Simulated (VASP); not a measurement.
Input of a VASP 6.6.1 run:

INCAR

```
ALGO = Normal
EDIFF = 1E-8
ENCUT = 520
GGA_COMPAT = F
ISIF = 2
ISMEAR = -1
LASPH = T
LCHARG = F
LEFG = T
LREAL = F
LWAVE = F
NBANDS = 26
NELM = 120
PREC = Accurate
SIGMA = 0.01
```

File KPOINTS:

```
k-points
0
Gamma
  8 8 5
```

File POSCAR:

```
ZnO
1.0
    3.2493987239      0.0324939872      0.0324939872
   -1.5965587435      2.7978148483      0.0118936248
    0.0520380000      0.0520380000      5.2038000000
Zn O
2 2
Direct
    0.3333333333      0.6666666667      0.0000000000
    0.6666666667      0.3333333333      0.5000000000
    0.3333333333      0.6666666667      0.3821000000
    0.6666666667      0.3333333333      0.8821000000
```

Potentials or basis: VASP PAW LDA potentials, release 64 (Zn, O).

Launch:

```sh
$ cat potpaw_LDA.64/Zn/POTCAR potpaw_LDA.64/O/POTCAR > POTCAR
$ mpirun -np 1 vasp_std > vasp.out
```

(1) What does it give for the largest force?

(2) Predict the pressure.

Results:

(1) 0.227 eV/Å.

(2) -5.9 GPa.

Caveat: the cell differs from its parent crystal (equal xy, yz and zx shear strains of +2 %); the cell stands under tension; without QUAD_EFG the Cq values of the log hold for a quadrupole moment of 1 mb, not for the nuclei.

Run time: the VASP run behind this (4 atoms in its input) needed 2.4 min (wall time) on one MPI rank of virtual AMD Turin. The host was shared with other jobs, which can slow a run.
